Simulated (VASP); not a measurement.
Input of a VASP 6.6.1 run:

The input INCAR:

```
ALGO = Normal
EDIFF = 1E-6
ENCUT = 520
GGA = PS
ISIF = 2
ISMEAR = 0
LASPH = True
LCHARG = True
LELF = True
LREAL = False
LVHAR = True
LWAVE = False
NBANDS = 38
NELM = 100
PREC = Accurate
SIGMA = 0.02
```

Contents of KPOINTS:

```
k-points
0
Gamma
  6 8 4
```

File POSCAR:

```
HfO3
1.0
    4.0257132765      0.0000000000      0.0257038427
    0.0000000000      3.2102620241      0.0000000000
   -0.9005863606      0.0000000000      7.3760111712
Hf O
2 6
Direct
    0.2828815560      0.7500000000      0.6557130048
    0.7171184440      0.2500000000      0.3442869952
    0.8679506789      0.7500000000      0.1850600989
    0.1320493211      0.2500000000      0.8149399011
    0.2406335933      0.2500000000      0.4553750952
    0.7593664067      0.7500000000      0.5446249048
    0.5013013294      0.2500000000      0.8154472428
    0.4986986706      0.7500000000      0.1845527572
```

Potentials or basis: VASP PAW PBE potentials, release 64 (Hf_pv, O).

Launch:

```bash
$ cat potpaw_PBE.64/Hf_pv/POTCAR potpaw_PBE.64/O/POTCAR > POTCAR
$ mpirun -np 1 vasp_std > vasp.out
```

**Question.** What does it give for the pressure?

**Answer.** -1.9 GPa.

**Question.** Predict the band gap on the k mesh.

**Answer.** 3.39 eV (least direct gap 3.67 eV).

**Question.** What does it give for the largest force?

**Answer.** 0.229 eV/Å.

Stress tensor (GPa, compression positive):
```
-0.67  0.00  0.01
 0.00 -2.88  0.00
 0.01  0.00 -2.25
```

Caveat: the PAW data sets were made with another functional, which shifts forces and pressure a little; spin-orbit coupling is left out, which moves the levels of the heavy elements. A k mesh can miss the band edges.

Run time: the PBEsol single point behind this (8 atoms in its input) needed 6.2 min on one MPI rank of Intel Xeon Platinum 8259CL (Skylake/Cascade Lake). The host was shared with other jobs, which can slow a run.
